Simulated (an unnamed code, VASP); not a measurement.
InSb in VASP and in the unnamed code

Contents of INCAR:

```
SYSTEM = InSb
ALGO     = Normal         ! electronic algorithm
EDIFF    = 1E-8           ! SCF threshold, eV
ENCUT    = 400            ! plane-wave cutoff, eV
GGA      = CA             ! functional
GGA_COMPAT= .FALSE.      
ISIF     = 2              ! what is computed and relaxed
ISMEAR   = -1             ! smearing method
LASPH    = .TRUE.         ! aspherical terms in the spheres
LCHARG   = .FALSE.        ! write CHGCAR
LEFG     = .TRUE.       
LREAL    = .FALSE.        ! projectors in reciprocal space
LWAVE    = .FALSE.        ! write WAVECAR
NBANDS   = 16             ! bands
NELM     = 120            ! most SCF steps
PREC     = Accurate       ! precision mode
SIGMA    = 0.03           ! smearing width, eV
```

File KPOINTS:

```
k-points
0
G
  10 10 10
  0 0 0
```

File POSCAR:

```
InSb
1.0
    0.0000000000      3.2391000000      3.1419270000
    3.2391000000      0.0000000000      3.1419270000
    3.2391000000      3.2391000000      0.0000000000
In Sb
1 1
Direct
    0.0000000000      0.0000000000      0.0000000000
    0.7500000000      0.7500000000      0.7500000000
```

Input for the unnamed code:

```yaml
crystal:
  lattice:
    - [0.0, 3.2391, 3.141927]
    - [3.2391, 0.0, 3.141927]
    - [3.2391, 3.2391, 0.0]
  atoms:
    - { symbol: In, position: [0.0, 0.0, 0.0] }
    - { symbol: Sb, position: [0.75, 0.75, 0.75] }
kpoints:
  mp_grid: { grid: [10, 10, 10] }
scf:
  occupations: { method: fermi_dirac, width: 0.03 }
hamiltonian:
  xc: lda
  pseudopotentials: { kind: all_electron, datasets: crystal }
output:
  forces: true
  stress: true
  eigenvalues: true
  efg: { contact_densities: true }
```

Change from the starting cell: zz strain of -3 %, crystal datasets.

Alike in both runs: task electric field gradients; functional LDA; k mesh 10 × 10 × 10; occupations fermi-dirac, width 0.03 eV; no spin polarisation.

```csv
,VASP,unnamed code
version,VASP 6.6.1,unnamed code
potentials or method,"VASP PAW LDA potentials, release 64 (In_d, Sb), cutoff 400 eV","all-electron PAW with datasets made for the crystal, scalar-relativistic"
```

```tsv
	VASP	unnamed code	unnamed code less VASP
pressure (GPa)	0.9	0.8	-0.07
traceless stress, the component that is largest in VASP (GPa)	0.55	0.55	-0.001
size of Vzz on the site where it differs most (V/Å²)	6.6	7.3	+0.66
```

LDA's correlation is that of Perdew and Zunger in VASP and of Perdew and Wang (1992) in the unnamed code. The unnamed code ran all-electron here, and VASP with PAW potentials.

Spin-orbit coupling is off throughout.

Run times:

- unnamed code: 24 s of wall time on 1 thread of an Arm Neoverse V1, started by `dft run input.yaml --threads 1 --pin off --max-ram 3072MiB --backend cpu --events-out ev --progress --plain --runs-dir out`.

Each run was timed once on a shared host, so it is rough. A time includes anything else that the run computed. The unnamed code was a development build.
